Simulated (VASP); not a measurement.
# Ti (P6_3/mmc) in VASP: further runs, part 2 of 2

VASP 6.6.1. The steps go on from the part before.

### 4 Single point, RPBE+D3(BJ)

This run uses another cell than the first one, of 13.01 Å³/atom.

Input file INCAR:

```
SYSTEM = Ti
PREC = Accurate
ENCUT = 520
EDIFF = 1E-6
ISMEAR = -1
SIGMA = 0.05
LREAL = .False.
LASPH = .True.
NELM = 60
ALGO = Normal
ISIF = 2
LWAVE = .False.
LCHARG = .True.
GGA = RP
IVDW = 12
LELF = .True.
LVHAR = .True.
NBANDS = 19
```

Input file KPOINTS:

```
regular mesh
0
Gamma
  10 10 6
  0 0 0
```

Input file POSCAR:

```
Ti
1.0
    2.6538615250      0.0000000000      0.0000000000
   -1.3269307625      2.2983114987      0.0000000000
    0.0000000000      0.0000000000      4.2656324251
Ti
2
Direct
    0.6666666667      0.3333333333      0.7500000000
    0.3333333333      0.6666666667      0.2500000000
```

Potentials or basis: VASP PAW PBE potentials, release 64 (Ti_sv).

Launch:

```bash
cat potpaw_PBE.64/Ti_sv/POTCAR > POTCAR
mpirun -np 1 vasp_std > vasp.out
```

OUTCAR:

```text
SYSTEM = Ti
   PREC = Accurate
   ENCUT = 520
   EDIFF = 1E-6
   ISMEAR = -1
   LREAL = .False.
   LASPH = .True.
   NELM = 60
   ISIF = 2
   GGA = RP
   IVDW = 12
 IVDW          = 12

 ion  position               nearest neighbor table
   1  0.667  0.333  0.750-   2 2.63   2 2.63   2 2.63   2 2.63   2 2.63   2 2.63
   2  0.333  0.667  0.250-   1 2.63   1 2.63   1 2.63   1 2.63   1 2.63   1 2.63

  LATTYP: Found a hexagonal cell.
 ALAT       =     2.6538615250
 C/A-ratio  =     1.6073304447

  Lattice vectors:

 A1 = (   2.6538615250,   0.0000000000,   0.0000000000)
 A2 = (  -1.3269307625,   2.2983114987,   0.0000000000)
 A3 = (   0.0000000000,   0.0000000000,   4.2656324251)

Analysis of symmetry for initial positions (statically):
=====================================================================
 Subroutine PRICEL returns:
 Original cell was already a primitive cell.

 Routine SETGRP: Setting up the symmetry group for a
 hexagonal supercell.

 Subroutine GETGRP returns: Found 24 space group operations
 (whereof 12 operations were pure point group operations)
 out of a pool of 24 trial point group operations.

The static configuration has the point symmetry D_3d.
 The point group associated with its full space group is D_6h.

Analysis of symmetry for dynamics (positions and initial velocities):
=====================================================================
 Subroutine PRICEL returns:
 Original cell was already a primitive cell.

 Routine SETGRP: Setting up the symmetry group for a
 hexagonal supercell.

 Subroutine GETGRP returns: Found 24 space group operations
 (whereof 12 operations were pure point group operations)
 out of a pool of 24 trial point group operations.

The dynamic configuration has the point symmetry D_3d.
 The point group associated with its full space group is D_6h.

 Subroutine INISYM returns: Found 24 space group operations
 (whereof 12 operations are pure point group operations),
 and found     1 'primitive' translations
[... 111 lines left out ...]
   EFERMI_NEDOS =   21; number of points for ismear=-14 and -15
   IALGO  =     38    algorithm
   IMIX   =      4    mixing-type and parameters
     AMIX     =   0.40;   BMIX     =  1.00
     AMIX_MAG =   1.60;   BMIX_MAG =  1.00
  volume/ion in A,a.u.               =      13.01        87.79
  Fermi-wavevector in a.u.,A,eV,Ry     =   1.593633  3.011530 34.554267  2.539667
  Thomas-Fermi vector in A             =   2.691833
   LORBIT       =      0    0 simple, 1 ext, 2 COOP (PROOUT), +10 PAW based schemes
   GGA     = RP    functional components
   LHFCALC =     F    Hartree Fock is set to
   AEXX    =    0.0000 exact exchange contribution
   IVDW    =    12    specifies the selected vdW correction
   LEPSILON=     F    determine dielectric tensor
   LRPA    =     F    only Hartree local field effects (RPA)
 non-spin polarized calculation
  energy-cutoff  :      520.00
  volume of cell :       26.02
 maximum number of plane-waves:       715
 NGX is ok and might be reduce to    20

 number of electron      23.9999996 magnetization

 Free energy of the ion-electron system (eV)
  ---------------------------------------------------
  ext. energy  EPLUGINS =         0.00000000
  ---------------------------------------------------
  free energy    TOTEN  =       -13.52222372 eV

  energy without entropy =      -13.50972980  energy(sigma->0) =      -13.51597676

 E-fermi :  11.8803     XC(G=0): -12.8305

 val. band max:       11.8575243079   @ k =   0.3000   0.3000   0.5000
 cond. band min:      11.8860851585   @ k =   0.0000   0.0000   0.5000
 fundamental gap:      0.0285608506
 Fermi energy:        11.8802548887

 k-point     1 :       0.0000    0.0000    0.0000
  band No.  band energies     occupation
      1     -44.7495      2.00000
      2     -44.3559      2.00000
      3     -21.6864      2.00000
      4     -20.1913      2.00000
      5     -20.1913      2.00000
      6     -20.0177      2.00000
[... 505 lines left out ...]
      6     -20.5621      2.00000
[... 11 lines left out ...]
     18      16.7355      0.00000
     19      17.8950      0.00000

 [... further k-points ...]

------------------------ aborting loop because EDIFF is reached ----------------------------------------

 Edisp (eV)   -9.57755

 E8    (eV) :    -6.6574

  FORCE on cell =-STRESS in cart. coord.  units (eV):
  Direction    XX          YY          ZZ          XY          YZ          ZX
  --------------------------------------------------------------------------------------
  -------------------------------------------------------------------------------------
  Total      -0.15968    -0.15968    -0.15705     0.00000    -0.00000     0.00000
  in kB      -9.83283    -9.83283    -9.67128     0.00000    -0.00000     0.00000
  external pressure =       -9.78 kB  Pullay stress =        0.00 kB

 VOLUME and BASIS-vectors are now :
 -----------------------------------------------------------------------------
  energy-cutoff  :      520.00
  volume of cell :       26.02
      direct lattice vectors                 reciprocal lattice vectors
     2.653861525  0.000000000  0.000000000     0.376809412  0.217551015  0.000000000
    -1.326930762  2.298311499  0.000000000     0.000000000  0.435102031  0.000000000
     0.000000000  0.000000000  4.265632425     0.000000000  0.000000000  0.234431826

 POSITION                                       TOTAL-FORCE (eV/Angst)
 -----------------------------------------------------------------------------------
      1.32693      0.76610      3.19922         0.000000      0.000000      0.000000
     -0.00000      1.53221      1.06641        -0.000000     -0.000000      0.000000
 -----------------------------------------------------------------------------------
    total drift:                                0.000000     -0.000000      0.000000

  FREE ENERGIE OF THE ION-ELECTRON SYSTEM (eV)
  ---------------------------------------------------
  free  energy   TOTEN  =       -23.0997701321 eV

  energy  without entropy=      -23.0872762105  energy(sigma->0) =      -23.09352317
```

OSZICAR:

```text
N       E                     dE             d eps       ncg     rms          rms(c)
DAV:   1     0.264975173096E+03    0.26498E+03   -0.13023E+04  2152   0.167E+03
DAV:   2     0.154396601291E+02   -0.24954E+03   -0.24469E+03  2179   0.449E+02
DAV:   3    -0.134889721674E+02   -0.28929E+02   -0.28353E+02  3916   0.125E+02
DAV:   4    -0.144417785916E+02   -0.95281E+00   -0.94948E+00  2407   0.237E+01
DAV:   5    -0.144706411015E+02   -0.28863E-01   -0.28861E-01  2975   0.335E+00    0.164E+01
DAV:   6    -0.134214837972E+02    0.10492E+01   -0.34955E+00  2600   0.214E+01    0.581E+00
DAV:   7    -0.134681997452E+02   -0.46716E-01   -0.73117E-01  3174   0.756E+00    0.243E+00
DAV:   8    -0.135288564567E+02   -0.60657E-01   -0.35071E-01  2279   0.605E+00    0.108E+00
DAV:   9    -0.135215583964E+02    0.72981E-02   -0.61994E-02  2345   0.273E+00    0.139E-01
DAV:  10    -0.135222465320E+02   -0.68814E-03   -0.34327E-03  2622   0.429E-01    0.795E-02
DAV:  11    -0.135222263571E+02    0.20175E-04   -0.22580E-04  2881   0.123E-01    0.143E-02
DAV:  12    -0.135222239766E+02    0.23806E-05   -0.98049E-06  2865   0.340E-02    0.485E-03
DAV:  13    -0.135222237170E+02    0.25962E-06   -0.84978E-07  1293   0.107E-02
   1 F= -.23099770E+02 E0= -.23093523E+02  d E =-.124939E-01
```

Run time: 20 s. Hardware: 1 thread of Intel Xeon Platinum 8259CL at 2.50GHz (Skylake/Cascade Lake), shared host; peak memory 0.16 GiB.

Results:

| Quantity | Value |
| --- | --- |
| Free energy | -23.0998 eV |
| Pressure | -1.0 GPa |
| Band gap on the k mesh | zero (bands 12 and 13 overlap by 1.18 eV) |
| Dispersion energy per atom | -4.789 eV |

Caveat: the dispersion term is far too large for a dense solid, which distorts pressure and volume; the PAW data sets were made with another functional, which shifts forces and pressure a little.

### 5 Overview

```tsv
task	level	cell	k mesh	cutoff (eV)	smearing	grid for exact exchange (PRECFOCK)	share of exact exchange	second try	screening parameter	gap on the mesh (eV)	pressure (GPa)
relaxation of cell and atoms	PBEsol-based screened hybrid with 25 % exact exchange	relaxed from a = 2.950, b = 2.950, c = 4.680 Å, angles 90.0, 90.0, 120.0°, 2 atoms	5 × 5 × 3	550	fermi-dirac 0.05 eV	Normal	0.25	timeout	0.207 1/Å	none	0.0
single point	PBE	a = 2.950, b = 2.950, c = 4.680 Å, angles 90.0, 90.0, 120.0°, 2 atoms	7 × 7 × 4	520	fermi-dirac 0.03 eV	-	-	-	-	none	-1.7
single point	RPBE+D3(BJ)	a = 2.654, b = 2.654, c = 4.266 Å, angles 90.0, 90.0, 120.0°, 2 atoms	10 × 10 × 6	520	fermi-dirac 0.05 eV	-	-	-	-	none	-1.0
```

Alike in all rows: potentials or basis VASP PAW PBE potentials, release 64 (Ti_sv); no spin polarisation.

Caveats: some runs use coarse meshes; the PAW data sets were made with another functional, which shifts forces and pressure a little (at least some runs); the dispersion term is far too large for a dense solid, which distorts pressure and volume (at least some runs).

Total energies depend on the potentials used, so only differences within one code and one set of settings carry meaning.

The gap in the log of VASP goes by the Fermi energy; the results here count the filled bands.